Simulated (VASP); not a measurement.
# HPt12 in VASP: relaxation of the atoms with PBE

Aim: the relaxation of the atoms of HPt12 with PBE.

Program: VASP 6.6.1. These are calculated values, not measurements. Logs are shortened: lines on timing, memory, paths and dates and some standing lists are left out, and cuts for length are marked.

## (1) The cell of the first run

The cell holds a slab with vacuum, 13 atoms: a = 5.614 Å, b = 5.614 Å, c = 20.119 Å, α = 90.00°, β = 90.00°, γ = 120.00°.

## (2) Relaxation of the atoms, PBE

Contents of INCAR:

```
PREC = Accurate
ENCUT = 520
EDIFF = 1E-7
ISMEAR = 0
SIGMA = 0.1
LREAL = F
LASPH = T
NELM = 80
ALGO = Normal
ISIF = 2
LWAVE = F
LCHARG = F
LDIPOL = T
IDIPOL = 3
DIPOL = 0.5 0.5 0.324
GGA = PE
IBRION = 2
NSW = 36
EDIFFG = -0.025
KPAR = 4
```

Contents of KPOINTS:

```
Automatic mesh
0
Gamma
  6 6 1
```

Contents of POSCAR:

```
HPt12
1.0
    5.6143281343      0.0000000000      0.0000000000
   -2.8071640672      4.8621507895      0.0000000000
    0.0000000000      0.0000000000     20.1192653717
Pt H
12 1
Selective dynamics
Direct
    0.3333333333      0.1666666667      0.1988144162  F F F
    0.3333333333      0.6666666667      0.1988144162  F F F
    0.8333333333      0.1666666667      0.1988144162  F F F
    0.8333333333      0.6666666667      0.1988144162  F F F
    0.1666666667      0.3333333333      0.3136150014  F F F
    0.1666666667      0.8333333333      0.3136150014  F F F
    0.6666666667      0.3333333333      0.3136150014  F F F
    0.6666666667      0.8333333333      0.3136150014  F F F
    0.0000000000      0.0000000000      0.4284085533  F F F
    0.0000000000      0.5000000000      0.4284085533  F F F
    0.5000000000      0.0000000000      0.4284085533  F F F
    0.5000000000      0.5000000000      0.4284085533  F F F
    0.3333333333      0.1666666667      0.4443459539  F F T
```

Potentials or basis: VASP PAW PBE potentials, release 64 (Pt, H).

Run with:

```
cat potpaw_PBE.64/Pt/POTCAR potpaw_PBE.64/H/POTCAR > POTCAR
mpirun -np 4 vasp_std > vasp.out
```

OUTCAR:

```text
PREC = Accurate
   ENCUT = 520
   EDIFF = 1E-7
   ISMEAR = 0
   LREAL = F
   LASPH = T
   NELM = 80
   ISIF = 2
   GGA = PE
   IBRION = 2
   NSW = 36
   EDIFFG = -0.025

 ion  position               nearest neighbor table
   1  0.333  0.167  0.199-   4 2.81   4 2.81   3 2.81   3 2.81   2 2.81   2 2.81   5 2.82   7 2.82
                             6 2.82
   2  0.333  0.667  0.199-   3 2.81   3 2.81   4 2.81   4 2.81   1 2.81   1 2.81   6 2.82   8 2.82
                             5 2.82
   3  0.833  0.167  0.199-   2 2.81   2 2.81   1 2.81   1 2.81   4 2.81   4 2.81   7 2.82   5 2.82
                             8 2.82
   4  0.833  0.667  0.199-   1 2.81   1 2.81   2 2.81   2 2.81   3 2.81   3 2.81   8 2.82   6 2.82
                             7 2.82
   5  0.167  0.333  0.314-   8 2.81   8 2.81   7 2.81   7 2.81   6 2.81   6 2.81  12 2.82   9 2.82
                            10 2.82   1 2.82   3 2.82   2 2.82
   6  0.167  0.833  0.314-   7 2.81   7 2.81   8 2.81   8 2.81   5 2.81   5 2.81  11 2.82  10 2.82
                             9 2.82   2 2.82   4 2.82   1 2.82
   7  0.667  0.333  0.314-   6 2.81   6 2.81   5 2.81   5 2.81   8 2.81   8 2.81  10 2.82  11 2.82
                            12 2.82   3 2.82   1 2.82   4 2.82
   8  0.667  0.833  0.314-   5 2.81   5 2.81   6 2.81   6 2.81   7 2.81   7 2.81   9 2.82  12 2.82
                            11 2.82   4 2.82   2 2.82   3 2.82
   9  0.000  0.000  0.428-  13 1.65  12 2.81  12 2.81  11 2.81  11 2.81  10 2.81  10 2.81   8 2.82
                             5 2.82   6 2.82
  10  0.000  0.500  0.428-  11 2.81  11 2.81  12 2.81  12 2.81   9 2.81   9 2.81   7 2.82   6 2.82
                             5 2.82
  11  0.500  0.000  0.428-  13 1.65  10 2.81  10 2.81   9 2.81   9 2.81  12 2.81  12 2.81   6 2.82
                             7 2.82   8 2.82
  12  0.500  0.500  0.428-  13 1.65   9 2.81   9 2.81  10 2.81  10 2.81  11 2.81  11 2.81   5 2.82
                             8 2.82   7 2.82
  13  0.333  0.167  0.444-   9 1.65  12 1.65  11 1.65

  LATTYP: Found a hexagonal cell.
 ALAT       =     5.6143281343
 C/A-ratio  =     3.5835570865

  Lattice vectors:

 A1 = (   5.6143281343,   0.0000000000,   0.0000000000)
 A2 = (  -2.8071640672,   4.8621507895,   0.0000000000)
 A3 = (   0.0000000000,   0.0000000000,  20.1192653717)

Analysis of symmetry for initial positions (statically):
=====================================================================
 Subroutine PRICEL returns:
 Original cell was already a primitive cell.

 Routine SETGRP: Setting up the symmetry group for a
 hexagonal supercell.

 Subroutine GETGRP returns: Found  6 space group operations
 (whereof  2 operations were pure point group operations)
 out of a pool of 24 trial point group operations.

The static configuration has the point symmetry C_1h.
 The point group associated with its full space group is C_3v.

Analysis of symmetry for dynamics (positions and initial velocities):
=====================================================================
 Subroutine PRICEL returns:
 Original cell was already a primitive cell.

 Routine SETGRP: Setting up the symmetry group for a
 hexagonal supercell.

 Subroutine GETGRP returns: Found  6 space group operations
 (whereof  2 operations were pure point group operations)
 out of a pool of 24 trial point group operations.

The dynamic configuration has the point symmetry C_1h.
 The point group associated with its full space group is C_3v.

Analysis of constrained symmetry for selective dynamics:
=====================================================================
 Subroutine PRICEL returns:
 Original cell was already a primitive cell.

 Routine SETGRP: Setting up the symmetry group for a
 hexagonal supercell.

 Subroutine GETGRP returns: Found  6 space group operations
 (whereof  2 operations were pure point group operations)
 out of a pool of 24 trial point group operations.

The constrained configuration has the point symmetry C_1h.
 The point group associated with its full space group is C_3v.

 Subroutine INISYM returns: Found  6 space group operations
 (whereof  2 operations are pure point group operations),
 and found     1 'primitive' translations

[... 92 lines left out ...]
   ISPIN  =      1    spin polarized calculation?
   LNONCOLLINEAR =      F non collinear calculations
   LSORBIT =      F    spin-orbit coupling
   LASPH  =      T    aspherical Exc in radial PAW
   ENCUT  =  520.0 eV  38.22 Ry    6.18 a.u.  10.44 10.44 37.41*2*pi/ulx,y,z
   NELM   =     80;   NELMIN=  2; NELMDL= -5     # of ELM steps
   EDIFF  = 0.1E-06   stopping-criterion for ELM
   LREAL  =      F    real-space projection
   EDIFFG = -.3E-01   stopping-criterion for IOM
   NSW    =     36    number of steps for IOM
   IBRION =      2    ionic relax: 0-MD 1-quasi-New 2-CG
   NFREE  =      1    steps in history (QN), initial steepest desc. (CG)
   ISIF   =      2    stress and relaxation
   ISYM   =      2    0-nonsym 1-usesym 2-fastsym
   POTIM  = 0.5000    time-step for ionic-motion
   TEBEG  =    0.0;   TEEND  =   0.0 temperature during run
   PSTRESS=    0.0 pullay stress
   NELECT =     121.0000    total number of electrons
   NUPDOWN=      -1.0000    fix difference up-down
   EMIN   =  10.00;   EMAX   =-10.00  energy-range for DOS
   EFERMI =   0.00;   METHOD = LEGACY
   ISMEAR =     0;   SIGMA  =   0.10  broadening in eV -4-tet -1-fermi 0-gaus
   EFERMI_NEDOS =   21; number of points for ismear=-14 and -15
   IALGO  =     38    algorithm
   IMIX   =      4    mixing-type and parameters
     AMIX     =   0.40;   BMIX     =  1.00
     AMIX_MAG =   1.60;   BMIX_MAG =  1.00
  volume/ion in A,a.u.               =      42.25       285.10
  Fermi-wavevector in a.u.,A,eV,Ry     =   0.988759  1.868484 13.301663  0.977645
  Thomas-Fermi vector in A             =   2.120309
   LORBIT       =      0    0 simple, 1 ext, 2 COOP (PROOUT), +10 PAW based schemes
   GGA     = PE    functional components
   LHFCALC =     F    Hartree Fock is set to
   AEXX    =    0.0000 exact exchange contribution
   IVDW    =     0    specifies the selected vdW correction
   LEPSILON=     F    determine dielectric tensor
   LRPA    =     F    only Hartree local field effects (RPA)
 conjugate gradient relaxation of ions
 non-spin polarized calculation
 Gauss-broadening in eV      SIGMA  =   0.10
  energy-cutoff  :      520.00
  volume of cell :      549.21
 maximum number of plane-waves:     14831
 NGX is ok and might be reduce to    42

--------------------------------------- Ionic step        1  -------------------------------------------

 number of electron     120.9999985 magnetization

 Free energy of the ion-electron system (eV)
  ---------------------------------------------------
  ext. energy  EPLUGINS =         0.00000000
  ---------------------------------------------------
  free energy    TOTEN  =       -71.21650468 eV

  energy without entropy =      -71.06206613  energy(sigma->0) =      -71.13928541

------------------------ aborting loop because EDIFF is reached ----------------------------------------

  FORCE on cell =-STRESS in cart. coord.  units (eV):
  Direction    XX          YY          ZZ          XY          YZ          ZX
  --------------------------------------------------------------------------------------
  -------------------------------------------------------------------------------------
  Total      -12.1051643    -12.1051643      2.2460520      0.0000000      0.0000000      0.0000000
  in kB      -35.3136768    -35.3136768      6.5522742      0.0000000      0.0000000      0.0000000
  external PRESSURE =     -21.3583598 kB  Pullay stress =       0.0000000 kB
[... 122 lines left out ...]
  FREE ENERGIE OF THE ION-ELECTRON SYSTEM (eV)
  ---------------------------------------------------
  free  energy   TOTEN  =       -71.6549650115 eV

  energy  without entropy=      -71.4996909295  energy(sigma->0) =      -71.57732797

 dipolmoment           0.000000      0.000000      0.066931 electrons x Angstroem

--------------------------------------- Ionic step        4  -------------------------------------------

 number of electron     120.9999984 magnetization

------------------------ aborting loop because EDIFF is reached ----------------------------------------

 vacuum level on the upper side and lower side of the slab       (xc-potential included)        -0.136        -0.037

  FORCE on cell =-STRESS in cart. coord.  units (eV):
  Direction    XX          YY          ZZ          XY          YZ          ZX
  --------------------------------------------------------------------------------------
  -------------------------------------------------------------------------------------
  Total      -18.1436548    -18.1436548      0.1017319      0.0000000      0.0000000      0.0000000
  in kB      -52.9294064    -52.9294064      0.2967763      0.0000000      0.0000000      0.0000000
  external PRESSURE =     -35.1873455 kB  Pullay stress =       0.0000000 kB
[... 81 lines left out ...]
--------------------------------------- Ionic step        6  -------------------------------------------

 number of electron     120.9999985 magnetization

 dipolmoment           0.000000      0.000000     -0.015103 electrons x Angstroem

 Free energy of the ion-electron system (eV)
  ---------------------------------------------------
  ext. energy  EPLUGINS =         0.00000000
  ---------------------------------------------------
  free energy    TOTEN  =       -71.87809070 eV

  energy without entropy =      -71.72438416  energy(sigma->0) =      -71.80123743

 E-fermi :  -0.2164     XC(G=0):  -5.4606

 val. band max:       -0.2165954016   @ k =   0.1667  -0.0000   0.0000
 cond. band min:      -0.2090627685   @ k =   0.1667  -0.0000   0.0000
 fundamental gap:      0.0075326331
 Fermi energy:        -0.2163921459

 k-point     1 :       0.0000    0.0000    0.0000
  band No.  band energies     occupation
      1      -9.2296      2.00000
      2      -8.1186      2.00000
      3      -6.9692      2.00000
      4      -6.5692      2.00000
      5      -6.3840      2.00000
      6      -6.3840      2.00000
[... 514 lines left out ...]
     71       4.6872      0.00000
     72       4.7208      0.00000

------------------------ aborting loop because EDIFF is reached ----------------------------------------

 vacuum level on the upper side and lower side of the slab       (xc-potential included)        -0.106         0.016

  FORCE on cell =-STRESS in cart. coord.  units (eV):
  Direction    XX          YY          ZZ          XY          YZ          ZX
  --------------------------------------------------------------------------------------
  -------------------------------------------------------------------------------------
  Total      -17.5382639    -17.5382639      0.8755277      0.0000000      0.0000000      0.0000000
  in kB      -51.1633354    -51.1633354      2.5541248      0.0000000      0.0000000      0.0000000
  external PRESSURE =     -33.2575153 kB  Pullay stress =       0.0000000 kB
[... 28 lines left out ...]
  FREE ENERGIE OF THE ION-ELECTRON SYSTEM (eV)
  ---------------------------------------------------
  free  energy   TOTEN  =       -71.8780906976 eV

  energy  without entropy=      -71.7243841555  energy(sigma->0) =      -71.80123743

 reached required accuracy - stopping structural energy minimisation

 vacuum level on the upper side and lower side of the slab         5.457         5.581
```

It took 13 min on 4 MPI ranks of Intel Xeon 6975P-C (Granite Rapids), shared host; peak memory 0.75 GiB.

Results:

```
Free energy               : -71.8781 eV
Energy gained by relaxing : 50.9 meV/atom
Ionic steps               : 6
Band gap on the k mesh    : zero (an odd number of electrons rules out a gap without spin polarisation)
```

Step by step:
```csv
step,energy change (eV),largest force on free atoms (eV/Å),pressure (GPa)
1,0.0000,1.5137,-2.14
2,-0.1132,1.5727,-2.25
3,-0.4385,1.2855,-2.68
4,-0.6317,0.5142,-3.52
5,-0.6614,0.0461,-3.30
6,-0.6616,0.0090,-3.33
```

Final structure:
```yaml
crystal:
  lattice:
    - [5.61433, 0.00000, 0.00000]
    - [-2.80716, 4.86215, 0.00000]
    - [0.00000, 0.00000, 20.11927]
  atoms:
    - { symbol: Pt, position: [0.33333, 0.16667, 0.19881] }
    - { symbol: Pt, position: [0.33333, 0.66667, 0.19881] }
    - { symbol: Pt, position: [0.83333, 0.16667, 0.19881] }
    - { symbol: Pt, position: [0.83333, 0.66667, 0.19881] }
    - { symbol: Pt, position: [0.16667, 0.33333, 0.31361] }
    - { symbol: Pt, position: [0.16667, 0.83333, 0.31361] }
    - { symbol: Pt, position: [0.66667, 0.33333, 0.31361] }
    - { symbol: Pt, position: [0.66667, 0.83333, 0.31361] }
    - { symbol: Pt, position: [0.00000, 0.00000, 0.42841] }
    - { symbol: Pt, position: [0.00000, 0.50000, 0.42841] }
    - { symbol: Pt, position: [0.50000, 0.00000, 0.42841] }
    - { symbol: Pt, position: [0.50000, 0.50000, 0.42841] }
    - { symbol: H, position: [0.33333, 0.16667, 0.47502] }
```

Caveat: spin-orbit coupling is left out, which moves the levels of the heavy elements.
